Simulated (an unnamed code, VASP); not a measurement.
## CsBr in VASP and in the unnamed code

```
Cs Br
1.0
     0.00000    3.54080    3.54080
     3.54080    0.00000    3.54080
     3.54080    3.54080    0.00000
Cs Br
1 1
Direct
  0.00000 0.00000 0.00000
  0.50000 0.50000 0.50000
```

Alike in both runs: task single point; functional PBE; k mesh 6 × 6 × 6; no spin polarisation.

|  | VASP | unnamed code |
| --- | --- | --- |
| version | VASP 6.6.1 | unnamed code |
| potentials or method | VASP PAW PBE potentials, release 64 (Cs_sv, Br), cutoff 500 eV | PAW plane waves |
| occupations | fermi-dirac, width 0.1 eV | fermi-dirac |
| valence electrons in the cell | 16 | 16 |

```csv
,VASP,unnamed code,unnamed code less VASP
gap on the k mesh at the Fermi level (eV),4.59,4.60,+0.010
pressure (GPa),1.9,1.8,-0.04
```

Neither program's run includes spin-orbit coupling.
